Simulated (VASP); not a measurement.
A run of VASP 6.6.1 is set up as follows.

The input POSCAR:

```
SnTeS
1.0
    3.8970207054      0.0000000000      0.0000000000
   -1.9485103527      3.3749189300      0.0000000000
    0.0000000000      0.0000000000     30.1487448496
Sn S Te
1 1 1
Direct
    0.0000000000      0.0000000000      0.3031135371
    0.3333333333      0.6666666667      0.3496324022
    0.6666666667      0.3333333333      0.2428137311
```

The input INCAR.step1:

```
SYSTEM = SnTeS
PREC = Accurate
ENCUT = 520
ISMEAR = -1
SIGMA = 0.02
LREAL = .FALSE.
LASPH = .TRUE.
NELM = 60
LDIPOL = .TRUE.
IDIPOL = 3
DIPOL = 0.5 0.5 0.299
NBANDS = 20
GGA = PE
ALGO = Normal
EDIFF = 1E-4
LWAVE = .TRUE.
LCHARG = .FALSE.
```

INCAR.step2

```
SYSTEM = SnTeS
PREC = Accurate
ENCUT = 520
EDIFF = 1E-7
ISMEAR = -1
SIGMA = 0.02
LREAL = .FALSE.
LASPH = .TRUE.
NELM = 60
ALGO = Normal
ISIF = 2
LWAVE = .FALSE.
LCHARG = .TRUE.
LDIPOL = .TRUE.
IDIPOL = 3
DIPOL = 0.5 0.5 0.299
METAGGA = R2SCAN
LMIXTAU = .TRUE.
LELF = .TRUE.
LVHAR = .TRUE.
LVACPOTAV = .TRUE.
NBANDS = 20
ISTART = 1
```

File KPOINTS:

```
regular mesh
0
G
  12 12 1
  0 0 0
```

Potentials or basis: VASP PAW PBE potentials, release 64 (Sn_d, S, Te).

Run with:

```console
$ cat potpaw_PBE.64/Sn_d/POTCAR potpaw_PBE.64/S/POTCAR potpaw_PBE.64/Te/POTCAR > POTCAR
$ cp INCAR.step1 INCAR
$ mpirun -np 1 vasp_std > vasp.out
$ cp INCAR.step2 INCAR
$ mpirun -np 1 vasp_std > vasp.out
```

(1) What does it give for the largest force?

(2) Predict the work function of the lower face.

Answers

(1) 0.019 eV/Å.

(2) 5.05 eV.

Caveat: the PAW data sets were made with another functional, which shifts forces and pressure a little.

A run of the r2SCAN single point behind this (3 atoms in its input) needed 30 min of wall time on one MPI rank of Intel Xeon Platinum 8259CL (Skylake/Cascade Lake). The host was shared with other jobs.
